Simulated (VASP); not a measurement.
## GaN: single point with r2SCAN

GaN:

```
CELL_PARAMETERS angstrom
4.50700 0.00000 0.00000
0.00000 2.25350 -2.25350
0.00000 7.11406 7.11406
ATOMIC_POSITIONS crystal
Ga 0.00000 0.00000 0.87109
Ga 0.50000 0.50000 0.07918
Ga 0.00000 0.00000 0.23756
Ga 0.50000 0.50000 0.39594
Ga 0.00000 0.00000 0.55433
Ga 0.50000 0.50000 0.71271
N 0.75000 0.00000 0.39594
N 0.25000 0.50000 0.55433
N 0.75000 0.00000 0.71271
N 0.25000 0.50000 0.87109
N 0.75000 0.00000 0.07918
N 0.25000 0.50000 0.23756
```

```yaml
Program: VASP 6.6.1
Task: single point
Functional: r2SCAN
Potentials_or_basis: VASP PAW PBE potentials, release 64 (Ga_d, N)
Cutoff: 520 eV
k_mesh: 6 × 8 × 3
Occupations: gaussian, width 0.05 eV
Spin: no spin polarisation
Dipole_correction: no
Further_INCAR_settings: ALGO = Normal; EDIFF = 1e-07; NBANDS = 66
```

- Pressure: -5.1 GPa
- Largest force: 1.554 eV/Å
- Band gap on the k mesh: 1.68 eV, direct

Forces on the atoms (eV/Å):
```
Ga   0.349  0.877  0.877
Ga   0.349 -0.877 -0.877
Ga  -0.093 -0.329 -0.329
Ga   0.080  0.004  0.004
Ga   0.080 -0.004 -0.004
Ga  -0.093  0.329  0.329
N   -0.022  0.078  0.078
N   -0.022 -0.078 -0.078
N   -0.186  0.189  0.189
N   -0.128  1.095  1.095
N   -0.128 -1.095 -1.095
N   -0.186 -0.189 -0.189
```

Stress tensor (GPa, compression positive):
```
-3.39  0.00  0.00
 0.00 -5.98 -4.71
 0.00 -4.71 -5.98
```

Levels at points of the mesh, in eV from the valence-band top:
```tsv
k point	band 50	band 51	band 52	band 53	band 54	band 55	band 56	band 57	band 58	band 59
(0.00, 0.00, 0.00)	-0.47	-0.32	-0.07	-0.01	0.00	1.68	3.38	4.88	4.94	5.99
(0.50, 0.00, 0.00)	-1.24	-0.80	-0.80	-0.75	-0.75	4.34	4.34	5.31	5.31	5.48
(0.00, 0.50, 0.00)	-2.49	-2.12	-2.12	-1.04	-1.04	4.39	4.39	4.47	4.47	5.91
(0.50, 0.50, 0.00)	-2.26	-1.17	-1.17	-0.86	-0.86	4.28	4.28	6.62	6.62	7.04
```

It took 10 min on 1 thread of Intel(R) Xeon(R) 6975P-C (Granite Rapids), on a shared host, peak memory 0.44 GiB.

Caveat: the PAW data sets were made with another functional, which shifts forces and pressure a little. r2SCAN opens gaps a little over a GGA but as a rule still falls short of measured ones.
